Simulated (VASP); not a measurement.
The system is CuI.

```
CELL_PARAMETERS angstrom
0.00000 3.03150 3.03150
3.03150 0.00000 3.03150
3.03150 3.03150 0.00000
ATOMIC_POSITIONS crystal
Cu 0.75000 0.75000 0.75000
I 0.00000 0.00000 0.00000
```

Base run:

- Program: VASP 6.6.1
- Functional: r2SCAN
- Potentials or basis: VASP PAW PBE potentials, release 64 (Cu, I)
- Cutoff: 660 eV
- k mesh: 10 × 10 × 10
- Occupations: gaussian, width 0.05 eV
- Spin: no spin polarisation

Its results: band gap on the k mesh 1.61 eV; pressure -0.9 GPa.

**Question.** The run is repeated on the same cell with these changes: dispersion from none to D3(BJ). What comes out?

**Answer.** Band gap on the k mesh 1.61 eV; pressure -1.8 GPa.

Dispersion adds attraction, which lowers the pressure at fixed volume and, as a term added to the energy, leaves the levels alone.

Caveats: the PAW data sets were made with another functional, which shifts forces and pressure a little; spin-orbit coupling is left out, which moves the levels of the heavy elements.

A k mesh can miss the band edges.

Wall times with 2 atoms in the input: r2SCAN single point, 5.6 min; r2SCAN+D3(BJ) single point, 6 min. They ran on one MPI rank of Intel Xeon 8259CL. Launch command: `mpirun -np 1 vasp_std > vasp.out`. Each time covers all that its run computed. The hosts were shared with other jobs, which can slow a run.
